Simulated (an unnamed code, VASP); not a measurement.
**TaCuN2 in VASP and in the unnamed code**

```
Ta Cu N
1.0
     1.59936    0.92339    5.81267
    -1.59936    0.92339    5.81267
     0.00000   -1.84678    5.81267
Ta Cu N
1 1 2
Direct
  0.50000 0.50000 0.50000
  0.00000 0.00000 0.00000
  0.11900 0.11900 0.11900
  0.88100 0.88100 0.88100
```

Change from the starting cell: equal xx and yy strain of +2 %.

Alike in both runs: task single point; functional PBEsol; k mesh 12 × 12 × 12; occupations fermi-dirac, width 0.05 eV; no spin polarisation.

```csv
,VASP,unnamed code
version,VASP 6.6.1,unnamed code
potentials or method,"VASP PAW PBE potentials, release 64 (Ta_pv, Cu, N), cutoff 520 eV","all-electron LAPW, scalar-relativistic"
```

VASP gave:

| Property | Result |
| --- | --- |
| pressure (GPa) | 7.1 |
| traceless stress, the component that is largest in VASP (GPa) | -10.00 |
| rms of the force components (eV/Å) | 2.256 |

Q: Estimate the unnamed code's values.

A: Pressure (GPa): 6.1; traceless stress, the component that is largest in VASP (GPa): -9.89; rms of the force components (eV/Å): 2.223.

VASP's potentials were made for PBE, not for PBEsol. Atom by atom the forces differ by 0.033 eV/Å (rms over components). The unnamed code ran all-electron here, and VASP with PAW potentials.

Spin-orbit coupling is off throughout.

Time and hardware:

|  | VASP | unnamed code |
| --- | --- | --- |
| wall time | not given | 118 s |
| run on | 1 core | 1 thread |
| processor | Intel Xeon 8259CL | Intel Xeon 6975P-C (Granite Rapids) |
| launch command | `mpirun -np 1 vasp_std > vasp.out` | `dft run input.yaml --threads 1 --pin off --max-ram 4096MiB --backend cpu --events-out ev --progress --plain --runs-dir out` |

Each run was timed once on a host shared with other jobs, which can slow it. A time includes anything else that the run computed. The unnamed code was a development build.
